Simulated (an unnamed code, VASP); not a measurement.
## Two plane-wave programs on Ge3Cl

File INCAR:

```
ALGO = Fast
EDIFF = 1E-7
EDIFFG = -0.04
ENCUT = 600
GGA = PE
IBRION = 2
ISIF = 3
ISMEAR = 0
LASPH = True
LCHARG = False
LREAL = False
LWAVE = False
NELM = 100
NSW = 90
PREC = Accurate
SIGMA = 0.1
```

File KPOINTS:

```
k-points
0
Gamma
  3 3 4
```

The input POSCAR:

```
Ge3Cl
1.0
    6.8649786500      0.0000000000      0.0000000000
   -3.4324893200      5.9452459100      0.0000000000
    0.0000000000      0.0000000000      5.6570375600
Ge Cl
6 2
Direct
    0.3330986800      0.1665493400      0.7500000000
    0.8334506600      0.1665493400      0.7500000000
    0.8334506600      0.6669013200      0.7500000000
    0.6669013200      0.8334506600      0.2500000000
    0.1665493400      0.8334506600      0.2500000000
    0.1665493400      0.3330986800      0.2500000000
    0.6666666700      0.3333333300      0.2500000000
    0.3333333300      0.6666666700      0.7500000000
```

Input for the unnamed code:

```yaml
crystal:
  lattice:
    - [6.86497865, 0.0, 0.0]
    - [-3.43248932, 5.94524591, 0.0]
    - [0.0, 0.0, 5.65703756]
  atoms:
    - { symbol: Ge, position: [0.33309868, 0.16654934, 0.75] }
    - { symbol: Ge, position: [0.83345066, 0.16654934, 0.75] }
    - { symbol: Ge, position: [0.83345066, 0.66690132, 0.75] }
    - { symbol: Ge, position: [0.66690132, 0.83345066, 0.25] }
    - { symbol: Ge, position: [0.16654934, 0.83345066, 0.25] }
    - { symbol: Ge, position: [0.16654934, 0.33309868, 0.25] }
    - { symbol: Cl, position: [0.66666667, 0.33333333, 0.25] }
    - { symbol: Cl, position: [0.33333333, 0.66666667, 0.75] }
basis:
  ecutwfc: 420
kpoints:
  mp_grid: { grid: [3, 3, 4] }
hamiltonian:
  xc: pbe
scf:
  occupations: { method: gaussian, width: 0.1 }
  lower_state_search: "off"
output:
  forces: true
  stress: true
  eigenvalues: true
relax:
  adjacent_minimum: "off"
  f_tol: 0.04
  max_steps: 70
  cell: { stress_tol: 0.4 }
```

Change from the starting cell: species swapped into the Ca3Eu type (P6_3/mmc, No. 194).

Alike in both runs: task relaxation of cell and atoms; functional PBE; k mesh 3 × 3 × 4; occupations gaussian, width 0.1 eV; no spin polarisation.

```csv
,VASP,unnamed code
version,VASP 6.6.1,unnamed code
potentials or method,"VASP PAW PBE potentials, release 64 (Ge_d, Cl)","scalar-relativistic, plane waves, PAW"
plane-wave cutoff (eV),600,420
valence electrons in the cell,98,98
```

```tsv
	VASP	unnamed code	unnamed code less VASP
gap on the k mesh at the Fermi level, each at its own relaxed structure (eV)	none	none	-
relaxed volume (Å³/atom)	24.53	24.89	+0.365
relaxed length of the cell vector where the two differ most in proportion (Å)	7.169	7.233	+0.0641
```

A gap of «none» marks a metal or a gap that the smearing closes.

Noted on VASP's run: the volume moved by over 15 %.

How long it took:

|  | unnamed code | VASP |
| --- | --- | --- |
| wall time | 68 s | not given |
| run on | 1 thread | 1 core |
| processor | Arm Neoverse V2 | virtual AMD Turin |
| launch command | `dft run input.yaml --threads 1 --pin off --max-ram 2048MiB --backend cpu --events-out ev --progress --plain --runs-dir out` | `mpirun -np 1 vasp_std > vasp.out` |

Each run was timed once on a shared host, so it is rough. The unnamed code's time covers its whole relaxation, of 10 steps. The unnamed code was a development build.
